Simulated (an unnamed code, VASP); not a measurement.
Two plane-wave programs on P

```
P
1.0
    -2.22018    2.22018    1.16048
     2.22018   -2.22018    1.16048
     2.22018    2.22018   -1.16048
P
2
Direct
  0.62500 0.87500 0.75000
  0.37500 0.12500 0.25000
```

Change from the starting cell: volume scaled by 0.76, PAW files.

Alike in both runs: task single point; functional PBE; k mesh 18 × 18 × 18; occupations fermi-dirac, width 0.1 eV; no spin polarisation.

|  | VASP | unnamed code |
| --- | --- | --- |
| version | VASP 6.6.1 | unnamed code |
| potentials or method | VASP PAW PBE potentials, release 64 (P) | PAW with the unnamed code's default frozen-core files, scalar-relativistic |
| plane-wave cutoff (eV) | 520 | 420 |
| valence electrons in the cell | 10 | 10 |

VASP gave:

| Quantity | Value |
| --- | --- |
| pressure (GPa) | 40.0 |
| traceless stress, the component that is largest in VASP (GPa) | -0.06 |

**Question.** Estimate the unnamed code's values.

**Answer.** Pressure (GPa): 40.6; traceless stress, the component that is largest in VASP (GPa): 0.02.

Both programs put the cell under a high pressure, so it lies far from rest at this level.

How long it took:

|  | VASP | unnamed code |
| --- | --- | --- |
| wall time | not given | 3.9 s |
| run on | 1 core | 1 thread |
| processor | Intel Xeon 8259CL | Intel Xeon 6975P-C (Granite Rapids) |
| launch command | `mpirun -np 1 vasp_std > vasp.out` | `dft run input.yaml --threads 1 --pin off --max-ram 2048MiB --backend cpu --events-out ev --progress --plain --runs-dir out` |

Each run was timed once on a host shared with other jobs, which can slow it. A run may also have computed things that aren't shown. The unnamed code was a development build. These times show the scale of the cost.
